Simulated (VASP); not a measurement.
# Ir (R-3m) in VASP: single point with r2SCAN

Aim: the single point of Ir with r2SCAN.

Program: VASP 6.6.1. These are calculated values, not measurements. Logs are shortened: lines on timing, memory, paths and dates and some standing lists are left out, and cuts for length are marked.

### Step 1. The cell of the first run

Symmetry: R-3m, No. 166, trigonal system. The conventional cell has a = 2.848 Å, b = 2.848 Å, c = 20.648 Å, α = 90.00°, β = 90.00°, γ = 120.00°. Within 3.7 Å of Ir (site symmetry -3m) lie 12 Ir at 2.82 to 2.85 Å. Ir (site symmetry 3m) has 12 Ir at 2.82 to 2.85 Å within 3.7 Å.

### Step 2. Single point, r2SCAN

Contents of POSCAR:

```
Ir
1.0
    0.5732010000     -2.7899340000      0.0000000000
    0.0000000000      1.4538480000     -2.4492060000
    6.5031250000      2.7899340000      0.0000000000
Ir
3
Direct
    0.0000000000      0.0000000000      0.0000000000
    0.2222200000      0.7777800000      0.6666600000
    0.7777800000      0.2222200000      0.3333400000
```

Contents of INCAR.step1:

```
SYSTEM = Ir
PREC = Accurate
ENCUT = 520
ISMEAR = -1
SIGMA = 0.1
LREAL = .FALSE.
LASPH = .TRUE.
NELM = 80
ISYM = 0
NBANDS = 20
GGA = PE
ALGO = Normal
EDIFF = 1E-4
LWAVE = .TRUE.
LCHARG = .FALSE.
```

Contents of INCAR.step2:

```
SYSTEM = Ir
PREC = Accurate
ENCUT = 520
EDIFF = 1E-6
ISMEAR = -1
SIGMA = 0.1
LREAL = .FALSE.
LASPH = .TRUE.
NELM = 80
ALGO = Normal
ISIF = 2
LWAVE = .FALSE.
LCHARG = .FALSE.
METAGGA = R2SCAN
LMIXTAU = .TRUE.
ISYM = 0
NBANDS = 20
ISTART = 1
```

Contents of KPOINTS:

```
regular mesh
0
G
  14 14 5
  0 0 0
```

Potentials or basis: VASP PAW PBE potentials, release 64 (Ir).

Run with:

```sh
$ cat potpaw_PBE.64/Ir/POTCAR > POTCAR
$ cp INCAR.step1 INCAR
$ mpirun -np 1 vasp_std > vasp.out
$ cp INCAR.step2 INCAR
$ mpirun -np 1 vasp_std > vasp.out
```

OUTCAR:

```text
SYSTEM = Ir
   PREC = Accurate
   ENCUT = 520
   EDIFF = 1E-6
   ISMEAR = -1
   LREAL = .FALSE.
   LASPH = .TRUE.
   NELM = 80
   ISIF = 2
   METAGGA = R2SCAN
   ISYM = 0
   ISTART = 1

 ion  position               nearest neighbor table
   1  0.000  0.000  0.000-   2 2.82   3 2.82   2 2.82   3 2.82   3 2.82   2 2.82
   2  0.222  0.778  0.667-   3 2.82   3 2.82   3 2.82   1 2.82   1 2.82   1 2.82
   3  0.778  0.222  0.333-   2 2.82   2 2.82   2 2.82   1 2.82   1 2.82   1 2.82

IMPORTANT INFORMATION: All symmetrisations will be switched off!
NOSYMM: (Re-)initialisation of all symmetry stuff for point group C_1.

----------------------------------------------------------------------------------------

                                     Primitive cell

  volume of cell :      48.3534

  direct lattice vectors                    reciprocal lattice vectors
     0.573201000 -2.789934000  0.000000000     0.141316271 -0.329397531 -0.195530283
     0.000000000  1.453848000 -2.449206000     0.000000000  0.000000000 -0.408295586
     6.503125000  2.789934000  0.000000000     0.141316271  0.029033887  0.017234507

  length of vectors
     2.848208404  2.848207162  7.076324363     0.408295375  0.408295586  0.145293782

  position of ions in fractional coordinates (direct lattice)
     0.000000000  0.000000000  0.000000000
     0.222220000  0.777780000  0.666660000
     0.777780000  0.222220000  0.333340000

  ion indices of the primitive-cell ions
   primitive index   ion index
                 1           1
                 2           2
                 3           3

----------------------------------------------------------------------------------------

 KPOINTS: regular mesh

Automatic generation of k-mesh.
 Grid dimensions read from file:
 generate k-points for:   14   14    5

 Generating k-lattice:

  Cartesian coordinates                     Fractional coordinates (reciprocal lattice)
     0.010094019 -0.023528395 -0.013966449     0.071428571  0.000000000 -0.000000000
     0.000000000  0.000000000 -0.029163970     0.000000000  0.071428571  0.000000000
     0.028263254  0.005806777  0.003446901    -0.000000000 -0.000000000  0.200000000

  Length of vectors
     0.029163955  0.029163970  0.029058756

  Shift w.r.t. Gamma in fractional coordinates (k-lattice)
     0.000000000  0.000000000  0.000000000

 -----------------------------------------------------------------------------
|                                                                             |
|           W    W    AA    RRRRR   N    N  II  N    N   GGGG   !!!           |
|           W    W   A  A   R    R  NN   N  II  NN   N  G    G  !!!           |
|           W    W  A    A  R    R  N N  N  II  N N  N  G       !!!           |
|           W WW W  AAAAAA  RRRRR   N  N N  II  N  N N  G  GGG   !            |
|           WW  WW  A    A  R   R   N   NN  II  N   NN  G    G                |
|           W    W  A    A  R    R  N    N  II  N    N   GGGG   !!!           |
|                                                                             |
|     Your reciprocal lattice and k-lattice belong to different lattice       |
|     classes:                                                                |
|                                                                             |
|        The reciprocal lattice is rhombohedral (trigonal),                   |
|        whereas your k-lattice is base-centered monoclinic.                  |
|                                                                             |
|     Results are often still useful ...                                      |
|                                                                             |
 -----------------------------------------------------------------------------

 WARNING: IBZKPT: internal override: KBLOWUP is changed to .FALSE.
      ... skipping the blow-up phase ...

 Subroutine IBZKPT returns following result:
 ===========================================

 Found    492 irreducible k-points:

 Following reciprocal coordinates:
            Coordinates               Weight
  0.000000  0.000000  0.000000      1.000000
  0.071429  0.000000  0.000000      2.000000
  0.142857  0.000000  0.000000      2.000000
  0.214286 -0.000000 -0.000000      2.000000
  0.285714  0.000000  0.000000      2.000000
  0.357143 -0.000000  0.000000      2.000000
[... 16 lines left out ...]
  0.000000  0.142857  0.000000      2.000000
  0.071429  0.142857  0.000000      2.000000
 [... further k-points ...]
   k-points           NKPTS =    492   k-points in BZ     NKDIM =    492   number of bands    NBANDS=     20
   number of dos      NEDOS =    301   number of ions     NIONS =      3
   total plane-waves  NPLWV =  31104
   dimension x,y,z NGX =    24 NGY =   24 NGZ =   54
   dimension x,y,z NGXF=    48 NGYF=   48 NGZF=  108
   ions per type =               3
   NGX,Y,Z   is equivalent  to a cutoff of  14.01, 14.01, 12.69 a.u.
   NGXF,Y,Z  is equivalent  to a cutoff of  28.02, 28.02, 25.37 a.u.
 SYSTEM =  Ir
   PREC   = accura    normal or accurate (medium, high low for compatibility)
   ISTART =      1    job   : 0-new  1-cont  2-samecut
   ICHARG =      0    charge: 1-file 2-atom 10-const
   ISPIN  =      1    spin polarized calculation?
   LNONCOLLINEAR =      F non collinear calculations
   LSORBIT =      F    spin-orbit coupling
   LASPH  =      T    aspherical Exc in radial PAW
   ENCUT  =  520.0 eV  38.22 Ry    6.18 a.u.   5.30  5.30 13.16*2*pi/ulx,y,z
   NELM   =     80;   NELMIN=  2; NELMDL=  0     # of ELM steps
   EDIFF  = 0.1E-05   stopping-criterion for ELM
   LREAL  =      F    real-space projection
   EDIFFG = 0.1E-04   stopping-criterion for IOM
   NSW    =      0    number of steps for IOM
   IBRION =     -1    ionic relax: 0-MD 1-quasi-New 2-CG
   NFREE  =      0    steps in history (QN), initial steepest desc. (CG)
   ISIF   =      2    stress and relaxation
   ISYM   =      0    0-nonsym 1-usesym 2-fastsym
   POTIM  = 0.5000    time-step for ionic-motion
   TEBEG  =    0.0;   TEEND  =   0.0 temperature during run
   PSTRESS=    0.0 pullay stress
   NELECT =      27.0000    total number of electrons
   NUPDOWN=      -1.0000    fix difference up-down
   EMIN   =  10.00;   EMAX   =-10.00  energy-range for DOS
   EFERMI =   0.00;   METHOD = LEGACY
   ISMEAR =    -1;   SIGMA  =   0.10  broadening in eV -4-tet -1-fermi 0-gaus
   EFERMI_NEDOS =   21; number of points for ismear=-14 and -15
   IALGO  =     38    algorithm
   IMIX   =      4    mixing-type and parameters
     AMIX     =   0.40;   BMIX     =  1.00
     AMIX_MAG =   1.60;   BMIX_MAG =  1.00
  volume/ion in A,a.u.               =      16.12       108.77
  Fermi-wavevector in a.u.,A,eV,Ry     =   1.348095  2.547530 24.726674  1.817359
  Thomas-Fermi vector in A             =   2.475792
   LORBIT       =      0    0 simple, 1 ext, 2 COOP (PROOUT), +10 PAW based schemes
   METAGGA = R2SCAN    functional components
   LHFCALC =     F    Hartree Fock is set to
   AEXX    =    0.0000 exact exchange contribution
   IVDW    =     0    specifies the selected vdW correction
   LEPSILON=     F    determine dielectric tensor
   LRPA    =     F    only Hartree local field effects (RPA)
 non-spin polarized calculation
  energy-cutoff  :      520.00
  volume of cell :       48.35
 maximum number of plane-waves:      1316
 NGX is ok and might be reduce to    24

 number of electron      27.0000001 magnetization

 Free energy of the ion-electron system (eV)
  ---------------------------------------------------
  ext. energy  EPLUGINS =         0.00000000
  ---------------------------------------------------
  free energy    TOTEN  =      -156.36331601 eV

  energy without entropy =     -156.22934674  energy(sigma->0) =     -156.29633138

 E-fermi :   8.0839     XC(G=0): -14.4379

 val. band max:        8.0834855565   @ k =   0.1429   0.3571   0.2000
 cond. band min:       8.0894557729   @ k =   0.1429   0.2143   0.0000
 fundamental gap:      0.0059702163
 Fermi energy:         8.0838931285

 k-point     1 :       0.0000    0.0000    0.0000
  band No.  band energies     occupation
      1      -2.0861      2.00000
      2       0.7941      2.00000
      3       0.8091      2.00000
      4       4.6801      2.00000
      5       4.6803      2.00000
      6       4.8784      2.00000
[... 12 lines left out ...]
     19      19.1394      0.00000
     20      19.2534      0.00000

 k-point     2 :       0.0714    0.0000    0.0000
  band No.  band energies     occupation
      1      -1.9017      2.00000
      2       0.9321      2.00000
      3       1.0182      2.00000
      4       4.4578      2.00000
      5       4.5393      2.00000
      6       4.7446      2.00000
[... 12 lines left out ...]
     19      18.9211      0.00000
     20      19.5488      0.00000

 k-point     3 :       0.1429    0.0000    0.0000
  band No.  band energies     occupation
      1      -1.3707      2.00000
      2       1.3525      2.00000
      3       1.5437      2.00000
      4       3.8209      2.00000
      5       4.0595      2.00000
      6       4.3901      2.00000
[... 12 lines left out ...]
     19      18.7400      0.00000
     20      19.9433      0.00000

 k-point     4 :       0.2143   -0.0000   -0.0000
  band No.  band energies     occupation
      1      -0.5721      2.00000
      2       1.8222      2.00000
      3       2.1882      2.00000
      4       3.2434      2.00000
      5       3.5654      2.00000
      6       4.0882      2.00000
[... 429 lines left out ...]
 k-point    23 :       0.0000    0.1429    0.0000
  band No.  band energies     occupation
      1      -1.3707      2.00000
      2       1.3525      2.00000
      3       1.5437      2.00000
      4       3.8209      2.00000
      5       4.0595      2.00000
      6       4.3902      2.00000
[... 12 lines left out ...]
     19      18.7400      0.00000
     20      19.9433      0.00000

 k-point    24 :       0.0714    0.1429    0.0000
  band No.  band energies     occupation
      1      -0.8826      2.00000
      2       1.8149      2.00000
      3       1.9446      2.00000
      4       3.4808      2.00000
      5       3.6405      2.00000
      6       4.1673      2.00000
[... 12 lines left out ...]
     19      19.1337      0.00000
     20      19.6940      0.00000

 [... further k-points ...]

------------------------ aborting loop because EDIFF is reached ----------------------------------------

  FORCE on cell =-STRESS in cart. coord.  units (eV):
  Direction    XX          YY          ZZ          XY          YZ          ZX
  --------------------------------------------------------------------------------------
  -------------------------------------------------------------------------------------
  Total       -9.1864979     -9.9039203     -9.9068144      0.1527818      0.0330404      0.0857307
  in kB     -304.3921759   -328.1637765   -328.2596735      5.0623848      1.0947862      2.8406644
  external PRESSURE =    -320.2718753 kB  Pullay stress =       0.0000000 kB

 VOLUME and BASIS-vectors are now :
 -----------------------------------------------------------------------------
  energy-cutoff  :      520.00
  volume of cell :       48.35
      direct lattice vectors                 reciprocal lattice vectors
     0.573201000 -2.789934000  0.000000000     0.141316271 -0.329397531 -0.195530283
     0.000000000  1.453848000 -2.449206000     0.000000000  0.000000000 -0.408295586
     6.503125000  2.789934000  0.000000000     0.141316271  0.029033887  0.017234507

 POSITION                                       TOTAL-FORCE (eV/Angst)
 -----------------------------------------------------------------------------------
      0.00000      0.00000      0.00000        -0.000055     -0.000011     -0.000007
      4.46275      2.37073     -1.90494         0.250719      0.051086      0.030808
      2.61358     -0.91688     -0.54426        -0.250664     -0.051075     -0.030801
 -----------------------------------------------------------------------------------
    total drift:                                0.000012      0.000002      0.000002

  FREE ENERGIE OF THE ION-ELECTRON SYSTEM (eV)
  ---------------------------------------------------
  free  energy   TOTEN  =      -156.3633160141 eV

  energy  without entropy=     -156.2293467442  energy(sigma->0) =     -156.29633138
```

Wall time 10 min (1 thread of Intel Xeon 6975P-C (Granite Rapids), shared host); peak memory 0.48 GiB.

Results:

| Property | Result |
| --- | --- |
| Free energy | -156.3633 eV |
| Pressure | -32.0 GPa |
| Largest force | 0.258 eV/Å |
| Band gap on the k mesh | zero (an odd number of electrons rules out a gap without spin polarisation) |

Forces in eV/Å, atoms in the order of the input:
```
Ir   0.000  0.000  0.000
Ir   0.251  0.051  0.031
Ir  -0.251 -0.051 -0.031
```

Stress tensor (GPa, compression positive):
```
-30.44   0.51   0.28
  0.51 -32.82   0.11
  0.28   0.11 -32.83
```

Caveat: the cell stands under tension; the PAW data sets were made with another functional, which shifts forces and pressure a little; spin-orbit coupling is left out, which moves the levels of the heavy elements.
